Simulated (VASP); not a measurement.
A run of VASP 6.6.1 is set up as follows.

File INCAR:

```
SYSTEM = RbNaSn
PREC     = Accurate       ! precision mode
ENCUT    = 400            ! plane-wave cutoff, eV
EDIFF    = 1E-6           ! SCF threshold, eV
ISMEAR   = -1             ! smearing method
SIGMA    = 0.1            ! smearing width, eV
LREAL    = .False.        ! projectors in reciprocal space
LASPH    = .True.         ! aspherical terms in the spheres
NELM     = 120            ! most SCF steps
ALGO     = Normal         ! electronic algorithm
ISIF     = 2              ! what is computed and relaxed
LWAVE    = .False.        ! write WAVECAR
LCHARG   = .False.        ! write CHGCAR
GGA      = PE             ! functional
NBANDS   = 39             ! bands
GGA_COMPAT= .False.
```

The input KPOINTS:

```
Automatic mesh
0
Gamma
  3 3 2
  0 0 0
```

The input POSCAR:

```
RbNaSn
1.0
    4.7609730000     -0.1022370000      0.0947500000
   -0.1022370000      4.8495090000      0.0781240000
    0.1525160000      0.1257540000      7.7884410000
Rb Na Sn
2 2 2
Direct
    1.0001770933      0.4773821553      0.6734898829
    0.5118971616      0.9787156214      0.3720487277
   -0.0197903517      1.0048082805      1.0109491095
    0.5638276507      0.4973607776      0.9995505540
    0.0092634642      0.4965642490      0.2400740663
    0.4981667190      1.0051579023      0.7886649905
```

Potentials or basis: VASP PAW PBE potentials, release 64 (Rb_sv, Na_pv, Sn_d).

Run with:

```bash
$ cat potpaw_PBE.64/Rb_sv/POTCAR potpaw_PBE.64/Na_pv/POTCAR potpaw_PBE.64/Sn_d/POTCAR > POTCAR
$ mpirun -np 1 vasp_std > vasp.out
```

Task: What does it give for the largest force?

Result: 0.691 eV/Å.

Task: Predict the band gap on the k mesh.

Result: Zero (bands 30 and 31 overlap by 0.72 eV).

Task: What does it give for the pressure?

Result: 8.3 GPa.

Stress tensor (GPa, compression positive):
```
 6.80  0.55  0.54
 0.55  7.66  0.05
 0.54  0.05 10.42
```

Caveat: the k points lie up to 0.44 Å⁻¹ apart, too coarse for converged energies and pressures of a metal; spin-orbit coupling is left out, which moves the levels of the heavy elements.

The PBE single point behind this (6 atoms in its input) took 44 s (wall time) on one MPI rank of Intel Xeon 8481C. The host was shared, so the time is rough.
